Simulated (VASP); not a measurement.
## Al2Au: relaxation of cell and atoms with r2SCAN

Al2Au:

```
Al Au
1.0
     0.00000    3.03016    3.03016
     3.03016    0.00000    3.03016
     3.03016    3.03016    0.00000
Al Au
2 1
Direct
  0.25000 0.25000 0.25000
  0.75000 0.75000 0.75000
  0.00000 0.00000 0.00000
```

```json
{
  "Program": "VASP 6.6.1",
  "Task": "relaxation of cell and atoms",
  "Functional": "r2SCAN",
  "Potentials or basis": "VASP PAW PBE potentials, release 64 (Al, Au)",
  "Cutoff": "550 eV",
  "k mesh": "6 × 6 × 6",
  "Occupations": "fermi-dirac, width 0.02 eV",
  "Spin": "no spin polarisation",
  "Dipole correction": "no",
  "Further INCAR settings": "ALGO = Normal; EDIFF = 1e-07; IBRION = 2; EDIFFG = -0.005; NSW = 80; ISIF = 3"
}
```

```json
{
 "Relaxed volume": "18.04 Å³/atom",
 "Relaxed cell": "a = 4.246 Å, b = 4.246 Å, c = 4.246 Å, α = 60.00°, β = 60.00°, γ = 60.00°",
 "Space group after relaxing (to 0.1 Å)": "Fm-3m (No. 225)",
 "Energy gained by relaxing": "5.0 meV/atom",
 "Ionic steps": "3",
 "Pressure after relaxing": "0.0 GPa",
 "Band gap on the k mesh": "zero (an odd number of electrons rules out a gap without spin polarisation)"
}
```

The path:
```tsv
step	energy change (eV)	largest force (eV/Å)	pressure (GPa)	volume (Å³)
1	0.0000	0.0000	-3.07	55.65
2	-0.0027	0.0000	3.14	52.83
3	-0.0150	0.0000	0.03	54.13
```

Final structure:
```cif
data_structure
_symmetry_space_group_name_H-M 'P 1'
_symmetry_Int_Tables_number 1
_cell_length_a 4.2461
_cell_length_b 4.2461
_cell_length_c 4.2461
_cell_angle_alpha 60.000
_cell_angle_beta 60.000
_cell_angle_gamma 60.000
_cell_volume 54.13
loop_
_atom_site_label
_atom_site_type_symbol
_atom_site_fract_x
_atom_site_fract_y
_atom_site_fract_z
_atom_site_occupancy
Al1 Al 0.25000 0.25000 0.25000 1
Al2 Al 0.75000 0.75000 0.75000 1
Au1 Au 0.00000 0.00000 0.00000 1
```

Levels at points of the mesh, in eV from the Fermi level:
| k point | band 7 | band 8 | band 9 | band 10 | band 11 | band 12 |
| --- | --- | --- | --- | --- | --- | --- |
| (0.00, 0.00, 0.00) | 2.98 | 3.15 | 3.15 | 3.15 | 4.27 | 4.27 |
| (0.50, 0.00, 0.00) | -5.63 | 0.44 | 0.44 | 3.91 | 4.15 | 4.20 |
| (0.50, 0.50, 0.00) | -5.20 | -2.15 | -2.15 | 1.67 | 2.48 | 8.12 |

Run time: 3.6 min on 1 thread of Intel Xeon 8481C, with other jobs on the host, peak memory 0.23 GiB.

Caveat: the PAW data sets were made with another functional, which shifts forces and pressure a little; spin-orbit coupling is left out, which moves the levels of the heavy elements.
